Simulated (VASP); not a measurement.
# Ir (P6/mmm) in VASP: notebook

Ir is run at these levels: r2SCAN; tasks: single point, relaxation of cell and atoms.

Program: VASP 6.6.1. These are calculated values, not measurements. Logs are shortened: lines on timing, memory, paths and dates and some standing lists are left out, and cuts for length are marked.

## Step 1: The cell of the first run

The structure is hexagonal, space group P6/mmm (No. 191). Conventional cell: a = 2.619 Å, b = 2.619 Å, c = 2.448 Å, α = 90.00°, β = 90.00°, γ = 120.00°. Within 3.2 Å of Ir (site symmetry 6/mmm) lie 8 Ir at 2.45 to 2.62 Å.

This isn't the form of Ir at room conditions, which is fcc.

## Step 2: Single point, r2SCAN

POSCAR reads:

```
Ir
1.0
    2.6194997309      0.0000000000      0.0000000000
   -1.3097498655      2.2685533122      0.0000000000
    0.0000000000      0.0000000000      2.4475950611
Ir
1
Direct
    0.0000000000      0.0000000000      0.0000000000
```

INCAR.step1 reads:

```
SYSTEM = Ir
  ALGO = Normal
  EDIFF = 1E-4
  ENCUT = 520
  GGA = PE
  ISMEAR = 0
  LASPH = .True.
  LCHARG = .False.
  LREAL = .False.
  LWAVE = .True.
  NBANDS = 10
  NELM = 100
  PREC = Accurate
  SIGMA = 0.1
```

INCAR.step2 reads:

```
SYSTEM = Ir
  ALGO = Normal
  EDIFF = 1E-6
  ENCUT = 520
  ISIF = 2
  ISMEAR = 0
  ISTART = 1
  LASPH = .True.
  LCHARG = .True.
  LELF = .True.
  LMIXTAU = .True.
  LREAL = .False.
  LVHAR = .True.
  LWAVE = .False.
  METAGGA = R2SCAN
  NBANDS = 10
  NELM = 100
  PREC = Accurate
  SIGMA = 0.1
```

KPOINTS reads:

```
k-points
0
Gamma
  9 9 8
  0 0 0
```

Potentials or basis: VASP PAW PBE potentials, release 64 (Ir).

Command:

```sh
cat potpaw_PBE.64/Ir/POTCAR > POTCAR
cp INCAR.step1 INCAR
mpirun -np 1 vasp_std > vasp.out
cp INCAR.step2 INCAR
mpirun -np 1 vasp_std > vasp.out
```

OUTCAR:

```text
SYSTEM = Ir
   EDIFF = 1E-6
   ENCUT = 520
   ISIF = 2
   ISMEAR = 0
   ISTART = 1
   LASPH = .True.
   LREAL = .False.
   METAGGA = R2SCAN
   NELM = 100
   PREC = Accurate

 ion  position               nearest neighbor table
   1  0.000  0.000  0.000-

  LATTYP: Found a hexagonal cell.
 ALAT       =     2.6194997309
 C/A-ratio  =     0.9343750000

  Lattice vectors:

 A1 = (   2.6194997309,   0.0000000000,   0.0000000000)
 A2 = (  -1.3097498655,   2.2685533122,   0.0000000000)
 A3 = (   0.0000000000,   0.0000000000,   2.4475950611)

Analysis of symmetry for initial positions (statically):
=====================================================================
 Subroutine PRICEL returns:
 Original cell was already a primitive cell.

 Routine SETGRP: Setting up the symmetry group for a
 hexagonal supercell.

 Subroutine GETGRP returns: Found 24 space group operations
 (whereof 24 operations were pure point group operations)
 out of a pool of 24 trial point group operations.

The static configuration has the point symmetry D_6h.

Analysis of symmetry for dynamics (positions and initial velocities):
=====================================================================
 Subroutine PRICEL returns:
 Original cell was already a primitive cell.

 Routine SETGRP: Setting up the symmetry group for a
 hexagonal supercell.

 Subroutine GETGRP returns: Found 24 space group operations
 (whereof 24 operations were pure point group operations)
 out of a pool of 24 trial point group operations.

The dynamic configuration has the point symmetry D_6h.

 Subroutine INISYM returns: Found 24 space group operations
 (whereof 24 operations are pure point group operations),
 and found     1 'primitive' translations

----------------------------------------------------------------------------------------

                                     Primitive cell

  volume of cell :      14.5448

  direct lattice vectors                    reciprocal lattice vectors
     2.619499731  0.000000000  0.000000000     0.381752282  0.220404783  0.000000000
    -1.309749865  2.268553312  0.000000000     0.000000000  0.440809566  0.000000000
     0.000000000  0.000000000  2.447595061     0.000000000  0.000000000  0.408564315

  length of vectors
     2.619499731  2.619499731  2.447595061     0.440809566  0.440809566  0.408564315

  position of ions in fractional coordinates (direct lattice)
     0.000000000  0.000000000  0.000000000

  ion indices of the primitive-cell ions
   primitive index   ion index
                 1           1

----------------------------------------------------------------------------------------

 KPOINTS: k-points

Automatic generation of k-mesh.
 Grid dimensions read from file:
 generate k-points for:    9    9    8

 Generating k-lattice:

  Cartesian coordinates                     Fractional coordinates (reciprocal lattice)
     0.042416920  0.024489420  0.000000000     0.111111111  0.000000000  0.000000000
     0.000000000  0.048978841  0.000000000     0.000000000  0.111111111  0.000000000
     0.000000000  0.000000000  0.051070539     0.000000000  0.000000000  0.125000000

  Length of vectors
     0.048978841  0.048978841  0.051070539

  Shift w.r.t. Gamma in fractional coordinates (k-lattice)
     0.000000000  0.000000000  0.000000000

 Subroutine IBZKPT returns following result:
 ===========================================

 Found     60 irreducible k-points:

 Following reciprocal coordinates:
            Coordinates               Weight
  0.000000  0.000000  0.000000      1.000000
  0.111111 -0.000000  0.000000      6.000000
  0.222222 -0.000000  0.000000      6.000000
  0.333333 -0.000000  0.000000      6.000000
  0.444444 -0.000000  0.000000      6.000000
  0.111111  0.111111  0.000000      6.000000
[... 16 lines left out ...]
  0.333333  0.222222  0.125000     24.000000
  0.333333  0.333333  0.125000      4.000000
 [... further k-points ...]
   k-points           NKPTS =     60   k-points in BZ     NKDIM =     60   number of bands    NBANDS=     10
   number of dos      NEDOS =    301   number of ions     NIONS =      1
   total plane-waves  NPLWV =   7200
   dimension x,y,z NGX =    20 NGY =   20 NGZ =   18
   dimension x,y,z NGXF=    40 NGYF=   40 NGZF=   36
   ions per type =               1
   NGX,Y,Z   is equivalent  to a cutoff of  12.69, 12.69, 12.23 a.u.
   NGXF,Y,Z  is equivalent  to a cutoff of  25.39, 25.39, 24.45 a.u.
 SYSTEM =  Ir
   PREC   = accura    normal or accurate (medium, high low for compatibility)
   ISTART =      1    job   : 0-new  1-cont  2-samecut
   ICHARG =      0    charge: 1-file 2-atom 10-const
   ISPIN  =      1    spin polarized calculation?
   LNONCOLLINEAR =      F non collinear calculations
   LSORBIT =      F    spin-orbit coupling
   LASPH  =      T    aspherical Exc in radial PAW
   ENCUT  =  520.0 eV  38.22 Ry    6.18 a.u.   4.87  4.87  4.55*2*pi/ulx,y,z
   NELM   =    100;   NELMIN=  2; NELMDL=  0     # of ELM steps
   EDIFF  = 0.1E-05   stopping-criterion for ELM
   LREAL  =      F    real-space projection
   EDIFFG = 0.1E-04   stopping-criterion for IOM
   NSW    =      0    number of steps for IOM
   IBRION =     -1    ionic relax: 0-MD 1-quasi-New 2-CG
   NFREE  =      0    steps in history (QN), initial steepest desc. (CG)
   ISIF   =      2    stress and relaxation
   ISYM   =      2    0-nonsym 1-usesym 2-fastsym
   POTIM  = 0.5000    time-step for ionic-motion
   TEBEG  =    0.0;   TEEND  =   0.0 temperature during run
   PSTRESS=    0.0 pullay stress
   NELECT =       9.0000    total number of electrons
   NUPDOWN=      -1.0000    fix difference up-down
   EMIN   =  10.00;   EMAX   =-10.00  energy-range for DOS
   EFERMI =   0.00;   METHOD = LEGACY
   ISMEAR =     0;   SIGMA  =   0.10  broadening in eV -4-tet -1-fermi 0-gaus
   EFERMI_NEDOS =   21; number of points for ismear=-14 and -15
   IALGO  =     38    algorithm
   IMIX   =      4    mixing-type and parameters
     AMIX     =   0.40;   BMIX     =  1.00
     AMIX_MAG =   1.60;   BMIX_MAG =  1.00
  volume/ion in A,a.u.               =      14.54        98.15
  Fermi-wavevector in a.u.,A,eV,Ry     =   1.395040  2.636244 26.478800  1.946137
  Thomas-Fermi vector in A             =   2.518531
   LORBIT       =      0    0 simple, 1 ext, 2 COOP (PROOUT), +10 PAW based schemes
   METAGGA = R2SCAN    functional components
   LHFCALC =     F    Hartree Fock is set to
   AEXX    =    0.0000 exact exchange contribution
   IVDW    =     0    specifies the selected vdW correction
   LEPSILON=     F    determine dielectric tensor
   LRPA    =     F    only Hartree local field effects (RPA)
 non-spin polarized calculation
 Gauss-broadening in eV      SIGMA  =   0.10
  energy-cutoff  :      520.00
  volume of cell :       14.54
 maximum number of plane-waves:       405
 NGX is ok and might be reduce to    20

 number of electron       9.0000000 magnetization

 Free energy of the ion-electron system (eV)
  ---------------------------------------------------
  ext. energy  EPLUGINS =         0.00000000
  ---------------------------------------------------
  free energy    TOTEN  =       -51.70685209 eV

  energy without entropy =      -51.70155796  energy(sigma->0) =      -51.70420503

 E-fermi :   9.5708     XC(G=0): -14.9245

 val. band max:        9.5101628059   @ k =   0.3333   0.1111   0.1250
 cond. band min:       9.5723722075   @ k =   0.3333  -0.0000   0.1250
 fundamental gap:      0.0622094016
 Fermi energy:         9.5708182105

 k-point     1 :       0.0000    0.0000    0.0000
  band No.  band energies     occupation
      1      -1.3153      2.00000
      2       2.1222      2.00000
      3       5.8848      2.00000
      4       5.8848      2.00000
      5      11.1842      0.00000
      6      11.1842      0.00000
      7      25.2466      0.00000
      8      26.7554      0.00000
      9      32.5533      0.00000
     10      32.5533      0.00000

 k-point     2 :       0.1111   -0.0000    0.0000
  band No.  band energies     occupation
      1      -0.7743      2.00000
      2       2.3295      2.00000
      3       5.4855      2.00000
      4       6.3677      2.00000
      5      10.6961      0.00000
      6      11.0978      0.00000
      7      26.2093      0.00000
      8      27.7812      0.00000
      9      29.7690      0.00000
     10      31.3480      0.00000

 k-point     3 :       0.2222   -0.0000    0.0000
  band No.  band energies     occupation
      1       0.5252      2.00000
      2       2.7951      2.00000
      3       5.0026      2.00000
      4       7.7263      2.00000
      5       9.6311      0.39380
      6      10.8842      0.00000
      7      24.8815      0.00000
      8      28.9095      0.00000
      9      29.4196      0.00000
     10      30.3016      0.00000

 k-point     4 :       0.3333   -0.0000    0.0000
  band No.  band energies     occupation
      1       1.5238      2.00000
      2       2.8409      2.00000
      3       6.2900      2.00000
      4       8.6190      2.00000
      5       9.6275      0.42270
      6      10.6496      0.00000
      7      20.9688      0.00000
      8      26.2589      0.00000
      9      30.5542      0.00000
     10      32.9727      0.00000

 k-point     5 :       0.4444   -0.0000    0.0000
  band No.  band energies     occupation
      1       1.5682      2.00000
      2       3.0183      2.00000
      3       8.0365      2.00000
      4       8.6035      2.00000
      5      10.5008      0.00000
      6      11.2461      0.00000
      7      17.7923      0.00000
      8      24.2467      0.00000
      9      29.6130      0.00000
     10      33.8735      0.00000

 k-point     6 :       0.1111    0.1111    0.0000
  band No.  band energies     occupation
      1       0.1802      2.00000
      2       2.7311      2.00000
      3       4.8527      2.00000
      4       7.4009      2.00000
      5       9.9696      0.00000
      6      10.9043      0.00000
      7      26.7455      0.00000
      8      26.8963      0.00000
      9      29.5776      0.00000
     10      30.9021      0.00000
[... 183 lines left out ...]
 k-point    21 :       0.4444    0.1111    0.1250
  band No.  band energies     occupation
      1       2.2928      2.00000
      2       4.0850      2.00000
      3       5.8903      2.00000
      4       9.3310      1.99931
      5       9.3718      1.99512
      6      13.6717      0.00000
      7      16.9332      0.00000
      8      23.5614      0.00000
      9      29.9792      0.00000
     10      31.4850      0.00000

 k-point    22 :       0.2222    0.2222    0.1250
  band No.  band energies     occupation
      1       3.3543      2.00000
      2       4.0338      2.00000
      3       4.6362      2.00000
      4       7.7968      2.00000
      5       9.2250      2.00000
      6      12.3655      0.00000
      7      20.5590      0.00000
      8      23.3578      0.00000
      9      29.7890      0.00000
     10      36.2149      0.00000

 k-point    23 :       0.3333    0.2222    0.1250
  band No.  band energies     occupation
      1       3.6223      2.00000
      2       4.1446      2.00000
      3       5.5116      2.00000
      4       7.9930      2.00000
      5       8.7266      2.00000
      6      15.0366      0.00000
      7      17.2763      0.00000
      8      21.3697      0.00000
      9      30.8665      0.00000
     10      34.2547      0.00000

 k-point    24 :       0.3333    0.3333    0.1250
  band No.  band energies     occupation
      1       4.2452      2.00000
      2       4.8944      2.00000
      3       4.8944      2.00000
      4       8.0726      2.00000
      5       8.0726      2.00000
      6      15.6669      0.00000
      7      18.4973      0.00000
      8      18.4973      0.00000
      9      32.9738      0.00000
     10      32.9738      0.00000

 [... further k-points ...]

------------------------ aborting loop because EDIFF is reached ----------------------------------------

  FORCE on cell =-STRESS in cart. coord.  units (eV):
  Direction    XX          YY          ZZ          XY          YZ          ZX
  --------------------------------------------------------------------------------------
  -------------------------------------------------------------------------------------
  Total        1.4632858      1.4632858      4.1138268     -0.0000000     -0.0000000      0.0000000
  in kB      161.1880405    161.1880405    453.1580175     -0.0000000     -0.0000000      0.0000000
  external PRESSURE =     258.5113661 kB  Pullay stress =       0.0000000 kB

 VOLUME and BASIS-vectors are now :
 -----------------------------------------------------------------------------
  energy-cutoff  :      520.00
  volume of cell :       14.54
      direct lattice vectors                 reciprocal lattice vectors
     2.619499731  0.000000000  0.000000000     0.381752282  0.220404783  0.000000000
    -1.309749865  2.268553312  0.000000000     0.000000000  0.440809566  0.000000000
     0.000000000  0.000000000  2.447595061     0.000000000  0.000000000  0.408564315

 POSITION                                       TOTAL-FORCE (eV/Angst)
 -----------------------------------------------------------------------------------
      0.00000      0.00000      0.00000        -0.000000      0.000000      0.000000
 -----------------------------------------------------------------------------------
    total drift:                                0.000000      0.000000      0.000000

  FREE ENERGIE OF THE ION-ELECTRON SYSTEM (eV)
  ---------------------------------------------------
  free  energy   TOTEN  =       -51.7068520938 eV

  energy  without entropy=      -51.7015579598  energy(sigma->0) =      -51.70420503
```

Run time: 31 s. Hardware: 1 thread of AMD EPYC 7R13, shared host; peak memory 0.13 GiB.

What came out:

| Quantity | Value |
| --- | --- |
| Free energy | -51.7069 eV |
| Pressure | 25.9 GPa |
| Band gap on the k mesh | zero (an odd number of electrons rules out a gap without spin polarisation) |

Caveat: the stress differs along the axes, from 16 to 45 GPa; the PAW data sets were made with another functional, which shifts forces and pressure a little; spin-orbit coupling is left out, which moves the levels of the heavy elements.

[end of part 1 of 2]

The gap in the log of VASP goes by the Fermi energy; the results here count the filled bands.